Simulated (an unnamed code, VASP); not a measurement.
**CrNi3 in VASP and in the unnamed code**

```
Cr Ni
1.0
     0.00000    2.81811    2.81811
     2.81811    0.00000    2.81811
     2.81811    2.81811    0.00000
Cr Ni
1 3
Direct
  0.00000 0.00000 0.00000
  0.75000 0.75000 0.75000
  0.25000 0.25000 0.25000
  0.50000 0.50000 0.50000
```

Alike in both runs: task single point; functional LDA; k mesh 7 × 7 × 7; collinear spin.

```csv
,VASP,unnamed code
version,VASP 6.6.1,unnamed code
potentials or method,"VASP PAW LDA potentials, release 64 (Cr_pv, Ni)","plane waves, PAW"
plane-wave cutoff (eV),520,420
occupations,"methfessel-paxton of order 1, width 0.15 eV","cold, width 0.15 eV"
valence electrons in the cell,42,68
```

|  | VASP | unnamed code | unnamed code less VASP |
| --- | --- | --- | --- |
| gap on the k mesh at the Fermi level (eV) | none | none | - |
| pressure (GPa) | -17.3 | -16.9 | +0.37 |
| net moment per atom (μB) | 0.43 | 0.45 | +0.027 |
| size of the moment on the site where the two differ most (μB) | 1.20 | 1.28 | +0.074 |

LDA's correlation is that of Perdew and Zunger in VASP and of Perdew and Wang (1992) in the unnamed code. Site moments also hang on the region over which each program counts them. A gap of «none» marks a metal or a gap that the smearing closes. VASP's potentials hold 42 valence electrons a cell and the unnamed code's 68, so a difference there can come from the potentials and not from the codes. The unnamed code's warnings: seeded moment not kept, stability check not made.

How long it took:

|  | VASP | unnamed code |
| --- | --- | --- |
| wall time | not given | 13 s |
| run on | 1 core | 1 thread |
| processor | Intel Xeon Platinum 8488C (Sapphire Rapids) | Arm Neoverse V2 |
| launch command | `mpirun -np 1 vasp_std > vasp.out` | `dft run input.yaml --threads 1 --pin off --max-ram 3072MiB --backend cpu --events-out ev --progress --plain --runs-dir out` |

Each run was timed once on a host shared with other jobs, which can slow it. A time includes anything else that the run computed. The unnamed code was a development build.
